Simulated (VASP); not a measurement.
# Si4B (Pm-3m) in VASP: further runs

Si4B is run at these levels: PBE; tasks: relaxation of cell and atoms, single point.

Everything below comes from runs of VASP 6.6.1. Logs are shortened: lines on timing, memory, paths and dates and some standing lists are left out, and cuts for length are marked.

## 1. The cell of the first run

The structure is cubic, space group Pm-3m (No. 221). Conventional cell: a = 4.155 Å, b = 4.155 Å, c = 4.155 Å, α = 90.00°, β = 90.00°, γ = 90.00°. Within 2.8 Å of Si (site symmetry 4/mmm) lie 2 B at 2.08 Å. Si (site symmetry m-3m) has 12 Si at 2.94 Å and 8 B at 3.60 Å within 3.9 Å. Within 2.8 Å of B (site symmetry m-3m) lie 6 Si at 2.08 Å.

The cell was generated, and may not be a known phase.

## 2. Relaxation of cell and atoms, PBE

Contents of INCAR:

```
SYSTEM = Si4B
PREC     = Accurate       ! precision mode
ENCUT    = 500            ! plane-wave cutoff, eV
EDIFF    = 1E-7           ! SCF threshold, eV
ISMEAR   = 0              ! smearing method
SIGMA    = 0.1            ! smearing width, eV
LREAL    = .FALSE.        ! projectors in reciprocal space
LASPH    = .TRUE.         ! aspherical terms in the spheres
NELM     = 120            ! most SCF steps
ALGO     = Normal         ! electronic algorithm
ISIF     = 3              ! what is computed and relaxed
LWAVE    = .FALSE.        ! write WAVECAR
LCHARG   = .FALSE.        ! write CHGCAR
GGA      = PE             ! functional
IBRION   = 2              ! ionic algorithm
NSW      = 100            ! ionic steps
EDIFFG   = -0.01          ! ionic threshold
GGA_COMPAT= .FALSE.      
NELMIN   = 4
```

Contents of KPOINTS:

```
regular mesh
0
G
  10 10 10
  0 0 0
```

Contents of POSCAR:

```
Si4B
1.0
    4.1545200681      0.0000000000      0.0000000000
    0.0000000000      4.1545200681      0.0000000000
    0.0000000000      0.0000000000      4.1545200681
Si B
4 1
Direct
    0.5000000000      0.0000000000      0.0000000000
    0.0000000000      0.5000000000      0.0000000000
    0.0000000000      0.0000000000      0.5000000000
    0.5000000000      0.5000000000      0.5000000000
    0.0000000000      0.0000000000      0.0000000000
```

Potentials or basis: VASP PAW PBE potentials, release 64 (Si, B).

The run is started by

```bash
$ cat potpaw_PBE.64/Si/POTCAR potpaw_PBE.64/B/POTCAR > POTCAR
$ mpirun -np 1 vasp_std > vasp.out
```

OUTCAR:

```text
SYSTEM = Si4B
   PREC = Accurate
   ENCUT = 500
   EDIFF = 1E-7
   ISMEAR = 0
   LREAL = .FALSE.
   LASPH = .TRUE.
   NELM = 120
   ISIF = 3
   GGA = PE
   IBRION = 2
   NSW = 100
   EDIFFG = -0.01
   NELMIN = 4

 ion  position               nearest neighbor table
   1  0.500  0.000  0.000-   5 2.08   5 2.08   4 2.94   2 2.94   3 2.94   4 2.94   2 2.94   4 2.94
                             4 2.94   2 2.94   3 2.94   3 2.94   3 2.94   2 2.94
   2  0.000  0.500  0.000-   5 2.08   5 2.08   4 2.94   1 2.94   3 2.94   4 2.94   1 2.94   3 2.94
                             3 2.94   3 2.94   1 2.94   4 2.94   4 2.94   1 2.94
   3  0.000  0.000  0.500-   5 2.08   5 2.08   4 2.94   1 2.94   1 2.94   2 2.94   2 2.94   2 2.94
                             4 2.94   2 2.94   1 2.94   4 2.94   1 2.94   4 2.94
   4  0.500  0.500  0.500-   1 2.94   2 2.94   3 2.94   1 2.94   2 2.94   1 2.94   3 2.94   1 2.94
                             2 2.94   3 2.94   2 2.94   3 2.94
   5  0.000  0.000  0.000-   1 2.08   2 2.08   3 2.08   3 2.08   2 2.08   1 2.08

  LATTYP: Found a simple cubic cell.
 ALAT       =     4.1545200681

  Lattice vectors:

 A1 = (   4.1545200681,   0.0000000000,   0.0000000000)
 A2 = (   0.0000000000,   4.1545200681,   0.0000000000)
 A3 = (   0.0000000000,   0.0000000000,   4.1545200681)

Analysis of symmetry for initial positions (statically):
=====================================================================
 Subroutine PRICEL returns:
 Original cell was already a primitive cell.

 Routine SETGRP: Setting up the symmetry group for a
 simple cubic supercell.

 Subroutine GETGRP returns: Found 48 space group operations
 (whereof 48 operations were pure point group operations)
 out of a pool of 48 trial point group operations.

The static configuration has the point symmetry O_h .

Analysis of symmetry for dynamics (positions and initial velocities):
=====================================================================
 Subroutine PRICEL returns:
 Original cell was already a primitive cell.

 Routine SETGRP: Setting up the symmetry group for a
 simple cubic supercell.

 Subroutine GETGRP returns: Found 48 space group operations
 (whereof 48 operations were pure point group operations)
 out of a pool of 48 trial point group operations.

The dynamic configuration has the point symmetry O_h .

 Subroutine INISYM returns: Found 48 space group operations
 (whereof 48 operations are pure point group operations),
 and found     1 'primitive' translations

----------------------------------------------------------------------------------------

                                     Primitive cell

  volume of cell :      71.7072

  direct lattice vectors                    reciprocal lattice vectors
     4.154520068  0.000000000  0.000000000     0.240701690  0.000000000  0.000000000
     0.000000000  4.154520068  0.000000000     0.000000000  0.240701690  0.000000000
     0.000000000  0.000000000  4.154520068     0.000000000  0.000000000  0.240701690

  length of vectors
     4.154520068  4.154520068  4.154520068     0.240701690  0.240701690  0.240701690

  position of ions in fractional coordinates (direct lattice)
     0.500000000  0.000000000  0.000000000
     0.000000000  0.500000000  0.000000000
     0.000000000  0.000000000  0.500000000
     0.500000000  0.500000000  0.500000000
     0.000000000  0.000000000  0.000000000

  ion indices of the primitive-cell ions
   primitive index   ion index
                 1           1
                 2           2
                 3           3
                 4           4
                 5           5

----------------------------------------------------------------------------------------

 KPOINTS: regular mesh

Automatic generation of k-mesh.
 Grid dimensions read from file:
 generate k-points for:   10   10   10

 Generating k-lattice:

  Cartesian coordinates                     Fractional coordinates (reciprocal lattice)
     0.024070169  0.000000000  0.000000000     0.100000000  0.000000000  0.000000000
     0.000000000  0.024070169  0.000000000     0.000000000  0.100000000  0.000000000
     0.000000000  0.000000000  0.024070169     0.000000000  0.000000000  0.100000000

  Length of vectors
     0.024070169  0.024070169  0.024070169

  Shift w.r.t. Gamma in fractional coordinates (k-lattice)
     0.000000000  0.000000000  0.000000000

 Subroutine IBZKPT returns following result:
 ===========================================

 Found     56 irreducible k-points:

 Following reciprocal coordinates:
            Coordinates               Weight
  0.000000  0.000000  0.000000      1.000000
  0.100000  0.000000  0.000000      6.000000
  0.200000  0.000000  0.000000      6.000000
  0.300000  0.000000  0.000000      6.000000
  0.400000  0.000000  0.000000      6.000000
  0.500000  0.000000  0.000000      3.000000
[... 16 lines left out ...]
  0.200000  0.100000  0.100000     24.000000
  0.300000  0.100000  0.100000     24.000000
 [... further k-points ...]
   k-points           NKPTS =     56   k-points in BZ     NKDIM =     56   number of bands    NBANDS=     13
   number of dos      NEDOS =    301   number of ions     NIONS =      5
   total plane-waves  NPLWV =  27000
   dimension x,y,z NGX =    30 NGY =   30 NGZ =   30
   dimension x,y,z NGXF=    60 NGYF=   60 NGZF=   60
   ions per type =               4   1
   NGX,Y,Z   is equivalent  to a cutoff of  12.00, 12.00, 12.00 a.u.
   NGXF,Y,Z  is equivalent  to a cutoff of  24.01, 24.01, 24.01 a.u.
 SYSTEM =  Si4B
   PREC   = accura    normal or accurate (medium, high low for compatibility)
   ISTART =      0    job   : 0-new  1-cont  2-samecut
   ICHARG =      2    charge: 1-file 2-atom 10-const
   ISPIN  =      1    spin polarized calculation?
   LNONCOLLINEAR =      F non collinear calculations
   LSORBIT =      F    spin-orbit coupling
   LASPH  =      T    aspherical Exc in radial PAW
   ENCUT  =  500.0 eV  36.75 Ry    6.06 a.u.   7.57  7.57  7.57*2*pi/ulx,y,z
   NELM   =    120;   NELMIN=  4; NELMDL= -5     # of ELM steps
   EDIFF  = 0.1E-06   stopping-criterion for ELM
   LREAL  =      F    real-space projection
   EDIFFG = -.1E-01   stopping-criterion for IOM
   NSW    =    100    number of steps for IOM
   IBRION =      2    ionic relax: 0-MD 1-quasi-New 2-CG
   NFREE  =      1    steps in history (QN), initial steepest desc. (CG)
   ISIF   =      3    stress and relaxation
   ISYM   =      2    0-nonsym 1-usesym 2-fastsym
   POTIM  = 0.5000    time-step for ionic-motion
   TEBEG  =    0.0;   TEEND  =   0.0 temperature during run
   PSTRESS=    0.0 pullay stress
   NELECT =      19.0000    total number of electrons
   NUPDOWN=      -1.0000    fix difference up-down
   EMIN   =  10.00;   EMAX   =-10.00  energy-range for DOS
   EFERMI =   0.00;   METHOD = LEGACY
   ISMEAR =     0;   SIGMA  =   0.10  broadening in eV -4-tet -1-fermi 0-gaus
   EFERMI_NEDOS =   21; number of points for ismear=-14 and -15
   IALGO  =     38    algorithm
   IMIX   =      4    mixing-type and parameters
     AMIX     =   0.40;   BMIX     =  1.00
     AMIX_MAG =   1.60;   BMIX_MAG =  1.00
  volume/ion in A,a.u.               =      14.34        96.78
  Fermi-wavevector in a.u.,A,eV,Ry     =   1.051490  1.987028 15.043028  1.105631
  Thomas-Fermi vector in A             =   2.186535
   LORBIT       =      0    0 simple, 1 ext, 2 COOP (PROOUT), +10 PAW based schemes
   GGA     = PE    functional components
   LHFCALC =     F    Hartree Fock is set to
   AEXX    =    0.0000 exact exchange contribution
   IVDW    =     0    specifies the selected vdW correction
   LEPSILON=     F    determine dielectric tensor
   LRPA    =     F    only Hartree local field effects (RPA)
 conjugate gradient relaxation of ions
 non-spin polarized calculation
 Gauss-broadening in eV      SIGMA  =   0.10
  energy-cutoff  :      500.00
  volume of cell :       71.71
 maximum number of plane-waves:      1856
   NGX = 15   NGY = 15   NGZ = 15

--------------------------------------- Ionic step        1  -------------------------------------------

 number of electron      18.9999995 magnetization

 Free energy of the ion-electron system (eV)
  ---------------------------------------------------
  ext. energy  EPLUGINS =         0.00000000
  ---------------------------------------------------
  free energy    TOTEN  =       -24.65903712 eV

  energy without entropy =      -24.64777963  energy(sigma->0) =      -24.65340838

------------------------ aborting loop because EDIFF is reached ----------------------------------------

  FORCE on cell =-STRESS in cart. coord.  units (eV):
  Direction    XX          YY          ZZ          XY          YZ          ZX
  --------------------------------------------------------------------------------------
  -------------------------------------------------------------------------------------
  Total       -0.8628103     -0.8628103     -0.8628103      0.0000000      0.0000000     -0.0000000
  in kB      -19.2780601    -19.2780601    -19.2780601      0.0000000      0.0000000     -0.0000000
  external PRESSURE =     -19.2780601 kB  Pullay stress =       0.0000000 kB
[... 63 lines left out ...]
  energy  without entropy=      -24.6575184360  energy(sigma->0) =      -24.66251094

--------------------------------------- Ionic step        3  -------------------------------------------

 number of electron      18.9999996 magnetization

 Free energy of the ion-electron system (eV)
  ---------------------------------------------------
  ext. energy  EPLUGINS =         0.00000000
  ---------------------------------------------------
  free energy    TOTEN  =       -24.66796487 eV

  energy without entropy =      -24.65777118  energy(sigma->0) =      -24.66286802

 E-fermi :   8.7788     XC(G=0): -10.9019

 val. band max:        8.7681887389   @ k =   0.3000   0.3000   0.1000
 cond. band min:       8.7900492110   @ k =   0.4000   0.3000   0.1000
 fundamental gap:      0.0218604720
 Fermi energy:         8.7787893899

 k-point     1 :       0.0000    0.0000    0.0000
  band No.  band energies     occupation
      1      -5.5314      2.00000
      2       1.9814      2.00000
      3       2.2572      2.00000
      4       2.2572      2.00000
      5       2.2572      2.00000
      6       3.7186      2.00000
      7       3.7186      2.00000
      8       8.6367      1.95553
      9       8.6367      1.95553
     10       8.6367      1.95553
     11      11.0116      0.00000
     12      11.1734      0.00000
     13      11.1734      0.00000
[... 353 lines left out ...]
 k-point    24 :       0.3000    0.1000    0.1000
  band No.  band energies     occupation
      1      -4.7302      2.00000
      2      -1.1312      2.00000
      3       1.6758      2.00000
      4       1.8929      2.00000
      5       3.9001      2.00000
      6       5.3434      2.00000
      7       5.6880      2.00000
      8       6.2258      2.00000
      9       7.6945      2.00000
     10       8.4221      2.00000
     11       9.3226      0.00000
     12       9.5765      0.00000
     13      10.8970      0.00000

 [... further k-points ...]

------------------------ aborting loop because EDIFF is reached ----------------------------------------

  FORCE on cell =-STRESS in cart. coord.  units (eV):
  Direction    XX          YY          ZZ          XY          YZ          ZX
  --------------------------------------------------------------------------------------
  -------------------------------------------------------------------------------------
  Total        0.0017903      0.0017903      0.0017903     -0.0000000     -0.0000000     -0.0000000
  in kB        0.0408288      0.0408288      0.0408288     -0.0000000     -0.0000000     -0.0000000
  external PRESSURE =       0.0408288 kB  Pullay stress =       0.0000000 kB
[... 20 lines left out ...]
  FREE ENERGIE OF THE ION-ELECTRON SYSTEM (eV)
  ---------------------------------------------------
  free  energy   TOTEN  =       -24.6679648696 eV

  energy  without entropy=      -24.6577711773  energy(sigma->0) =      -24.66286802

 reached required accuracy - stopping structural energy minimisation
```

Run time: 44 s. Hardware: 1 thread of Intel Xeon (Emerald Rapids), shared host; peak memory 0.19 GiB.

Results:

```yaml
Free_energy: -24.6680 eV
Relaxed_volume: 14.05 Å³/atom
Relaxed_cell: a = 4.126 Å, b = 4.126 Å, c = 4.126 Å, α = 90.00°, β = 90.00°, γ = 90.00°
Space_group_after_relaxing_to_0.1_Å: Pm-3m (No. 221)
Energy_gained_by_relaxing: 1.8 meV/atom
Ionic_steps: 3
Pressure_after_relaxing: 0.0 GPa
Band_gap_on_the_k_mesh: zero (an odd number of electrons rules out a gap without spin polarisation)
```

The path:
| step | energy change (eV) | largest force (eV/Å) | pressure (GPa) | volume (Å³) |
| --- | --- | --- | --- | --- |
| 1 | 0.0000 | 0.0000 | -1.93 | 71.71 |
| 2 | -0.0085 | 0.0000 | 0.46 | 69.93 |
| 3 | -0.0089 | 0.0000 | 0.00 | 70.25 |

Final structure:
```yaml
crystal:
  lattice:
    - [4.12624, 0.00000, 0.00000]
    - [0.00000, 4.12624, 0.00000]
    - [0.00000, 0.00000, 4.12624]
  atoms:
    - { symbol: Si, position: [0.50000, 0.00000, 0.00000] }
    - { symbol: Si, position: [0.00000, 0.50000, 0.00000] }
    - { symbol: Si, position: [0.00000, 0.00000, 0.50000] }
    - { symbol: Si, position: [0.50000, 0.50000, 0.50000] }
    - { symbol: B, position: [0.00000, 0.00000, 0.00000] }
```

Caveat: an odd number of electrons without spin polarisation forces a metal; a magnetic or distorted state may lie lower.

(Continued in part 2 of 2.)

The gap in the log of VASP goes by the Fermi energy; the results here count the filled bands.